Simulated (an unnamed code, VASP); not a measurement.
**In3Sb in VASP and in the unnamed code**

```xyz
4
Lattice="4.8370 0.0000 0.0000 0.0000 4.8370 0.0000 0.0000 0.0000 4.8370" Properties=species:S:1:pos:R:3 pbc="T T T"
In    2.4185    2.4185    0.0000
In    2.4185    0.0000    2.4185
In    0.0000    2.4185    2.4185
Sb    0.0000    0.0000    0.0000
```

Alike in both runs: task single point; functional PBEsol; k mesh 10 × 10 × 10; occupations fermi-dirac, width 0.01 eV; no spin polarisation.

|  | VASP | unnamed code |
| --- | --- | --- |
| version | VASP 6.6.1 | unnamed code |
| potentials or method | VASP PAW PBE potentials, release 64 (In_d, Sb) | scalar-relativistic, plane waves, PAW |
| plane-wave cutoff (eV) | 520 | 420 |
| valence electrons in the cell | 44 | 54 |

```tsv
	VASP	unnamed code	unnamed code less VASP
gap on the k mesh at the Fermi level (eV)	none	none	-
pressure (GPa)	-2.7	-2.7	+0.02
```

VASP's potentials were made for PBE, not for PBEsol. A gap of «none» marks a metal or a gap that the smearing closes. With one functional, cell and mesh, what is left measures potentials, basis and numerics. VASP's potentials hold 44 valence electrons a cell and the unnamed code's 54, so a difference there can come from the potentials and not from the codes.

Spin-orbit coupling is off throughout.

Cost of the runs:

- unnamed code: 11 s of wall time on 1 thread of an Intel Xeon at 2.7 GHz, started by `dft run input.yaml --threads 1 --pin off --max-ram 2560MiB --backend cpu --events-out ev --progress --plain --runs-dir out`.

Each time is that of a single run on a shared host, so it is rough. A time includes anything else that the run computed. The unnamed code was a development build.
